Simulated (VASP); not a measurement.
# HgTe (F-43m) in VASP: settings compared, part 2 of 2

VASP 6.6.1. The steps go on from the part before.

## Step 4: Single point, LDA, non-collinear spin, zero start, spin-orbit coupling

This run uses another cell than the first one, of 34.50 Å³/atom.

The input, INCAR:

```
PREC     = Accurate       # precision mode
ENCUT    = 500            # plane-wave cutoff, eV
EDIFF    = 1E-6           # SCF threshold, eV
ISMEAR   = 0              # smearing method
SIGMA    = 0.01           # smearing width, eV
LREAL    = False          # projectors in reciprocal space
LASPH    = True           # aspherical terms in the spheres
NELM     = 200            # most SCF steps
ALGO     = Normal         # electronic algorithm
ISIF     = 2              # what is computed and relaxed
LWAVE    = False          # write WAVECAR
LCHARG   = True           # write CHGCAR
MAGMOM   = 0 0 0 0 0 0    # initial moments
LORBIT   = 11             # projections on sites
LSORBIT  = True           # spin-orbit coupling
GGA_COMPAT= False        
LORBMOM  = True         
GGA      = CA             # functional
LVHAR    = True         
NBANDS   = 30             # bands
```

The input, KPOINTS:

```
Automatic mesh
0
Gamma
  10 10 10
```

The input, POSCAR:

```
HgTe
1.0
    0.0000000000      3.2555092067      3.2555092067
    3.2555092067      0.0000000000      3.2555092067
    3.2555092067      3.2555092067      0.0000000000
Hg Te
1 1
Direct
    0.0000000000      0.0000000000      0.0000000000
    0.2500000000      0.2500000000      0.2500000000
```

Potentials or basis: VASP PAW LDA potentials, release 64 (Hg, Te).

Run with:

```console
cat potpaw_LDA.64/Hg/POTCAR potpaw_LDA.64/Te/POTCAR > POTCAR
mpirun -np 1 vasp_ncl > vasp.out
```

OUTCAR:

```text
PREC = Accurate
   ENCUT = 500
   EDIFF = 1E-6
   ISMEAR = 0
   LREAL = False
   LASPH = True
   NELM = 200
   ISIF = 2
   LORBIT = 11
   LSORBIT = True
   GGA = CA

 ion  position               nearest neighbor table
   1  0.000  0.000  0.000-   2 2.82   2 2.82   2 2.82   2 2.82
   2  0.250  0.250  0.250-   1 2.82   1 2.82   1 2.82   1 2.82

  LATTYP: Found a face centered cubic cell.
 ALAT       =     6.5110184134

  Lattice vectors:

 A1 = (   0.0000000000,   3.2555092067,   3.2555092067)
 A2 = (   3.2555092067,   0.0000000000,   3.2555092067)
 A3 = (   3.2555092067,   3.2555092067,   0.0000000000)

Analysis of symmetry for initial positions (statically):
[... 1083 lines left out ...]
    -0.0000977    -0.0000244     0.0000000    -0.0000244     0.0000000
 l=   3
     0.0000000     0.0000000     0.0000000     0.0000000     0.0000000     0.0000000     0.0000000
     0.0000000     0.0000000     0.0000000     0.0000000     0.0000000     0.0000000     0.0000000
     0.0000000     0.0000000     0.0000000     0.0000000     0.0000000     0.0000000     0.0000000
     0.0000000     0.0000000     0.0000000     0.0000000     0.0000000     0.0000000     0.0000000
     0.0000000     0.0000000     0.0000000     0.0000000     0.0000000     0.0000000     0.0000000
     0.0000000     0.0000000     0.0000000     0.0000000     0.0000000     0.0000000     0.0000000
     0.0000000     0.0000000     0.0000000     0.0000000     0.0000000     0.0000000     0.0000000

 total charge

# of ion       s       p       d       tot
------------------------------------------
    1        0.756   0.417   9.351  10.524
    2        1.379   1.955   0.033   3.367
--------------------------------------------------
tot          2.135   2.372   9.385  13.891

 magnetization (x)

# of ion       s       p       d       tot
------------------------------------------
    1        0.000  -0.000   0.000  -0.000
    2       -0.000  -0.000   0.000  -0.000
--------------------------------------------------
tot         -0.000  -0.000   0.000  -0.000

 magnetization (y)

# of ion       s       p       d       tot
------------------------------------------
    1        0.000   0.000   0.000   0.000
    2        0.000   0.000   0.000   0.000
--------------------------------------------------
tot          0.000   0.000   0.000   0.000

 magnetization (z)

# of ion       s       p       d       tot
------------------------------------------
    1        0.000  -0.000   0.000   0.000
    2        0.000  -0.000  -0.000  -0.000
--------------------------------------------------
tot          0.000  -0.000   0.000  -0.000
```

OSZICAR:

```text
N       E                     dE             d eps       ncg     rms          rms(c)
DAV:   1     0.112661834864E+03    0.11266E+03   -0.75707E+03  4380   0.101E+03
DAV:   2     0.258198334197E-01   -0.11264E+03   -0.10666E+03  4836   0.250E+02
DAV:   3    -0.559439641706E+01   -0.56202E+01   -0.55750E+01  5216   0.555E+01
DAV:   4    -0.566595969113E+01   -0.71563E-01   -0.71530E-01  5472   0.576E+00
DAV:   5    -0.566676127297E+01   -0.80158E-03   -0.80157E-03  5124   0.623E-01    0.913E+00
DAV:   6    -0.545754695503E+01    0.20921E+00   -0.39583E-01  4830   0.935E+00    0.679E+00
DAV:   7    -0.544755165013E+01    0.99953E-02   -0.12306E-01  4962   0.244E+00    0.311E+00
DAV:   8    -0.544458697459E+01    0.29647E-02   -0.88487E-03  4818   0.109E+00    0.112E+00
DAV:   9    -0.544426114414E+01    0.32583E-03   -0.81813E-04  4824   0.249E-01    0.294E-01
DAV:  10    -0.544422063246E+01    0.40512E-04   -0.31714E-04  4998   0.225E-01    0.725E-02
DAV:  11    -0.544421485355E+01    0.57789E-05   -0.26653E-05  4872   0.723E-02    0.220E-02
DAV:  12    -0.544421579199E+01   -0.93844E-06   -0.10912E-05  5542   0.293E-02    0.173E-02
DAV:  13    -0.544421573725E+01    0.54733E-07   -0.59347E-07  2944   0.588E-03
   1 F= -.54442157E+01 E0= -.54442101E+01  d E =-.112838E-04  mag=    -0.0000     0.0000    -0.0000
```

stdout:

```text
POSCAR found type information on POSCAR HgTe
 POSCAR found :  2 types and       2 ions
 scaLAPACK will be used
 LDA part: xc-table for (Slater(with rela. corr.)+CA(PZ))
 , standard interpolation
 POSCAR, INCAR and KPOINTS ok, starting setup
 FFT: planning ... GRIDC
 FFT: planning ... GRID_SOFT
 FFT: planning ... GRID
 WAVECAR not read
 entering main loop
```

It took 3.8 min on 1 thread of Oxide Virtual Turin-like, shared host; peak memory 0.39 GiB.

Results:

| Quantity | Value |
| --- | --- |
| Free energy | -5.4442 eV |
| Pressure | -1.5 GPa |
| Net moment | 0.00 μB per cell |
| Valence electrons inside the program's atomic spheres | Hg 10.52; Te 3.37 |

Moments on the atoms (μB; x, y, z):
```
Hg  0.00 0.00 0.00
Te  0.00 0.00 0.00
```

## Step 5: Overview

```csv
task,level,potentials or basis,spin,cell,cutoff (eV),pressure (GPa),moment (μB)
relaxation of cell and atoms,r2SCAN,"VASP PAW PBE potentials, release 64 (Hg, Te)",off,"relaxed from a = 4.568 Å, angles 60.0°, 2 atoms",550,0.0,-
single point,PBEsol,"VASP PAW PBE potentials, release 64 (Hg, Te)","non-collinear, zero start, SOC","a = 4.588 Å, angles 60.0°, 2 atoms",500,0.3,0.00
single point,LDA,"VASP PAW LDA potentials, release 64 (Hg, Te)","non-collinear, zero start, SOC","a = 4.604 Å, angles 60.0°, 2 atoms",500,-1.5,0.00
```

Alike in all rows: k mesh 10 × 10 × 10; smearing gaussian 0.01 eV.

Caveats: the PAW data sets were made with another functional, which shifts forces and pressure a little (at least some runs).

Absolute energies hang on the potentials; compare differences alone.
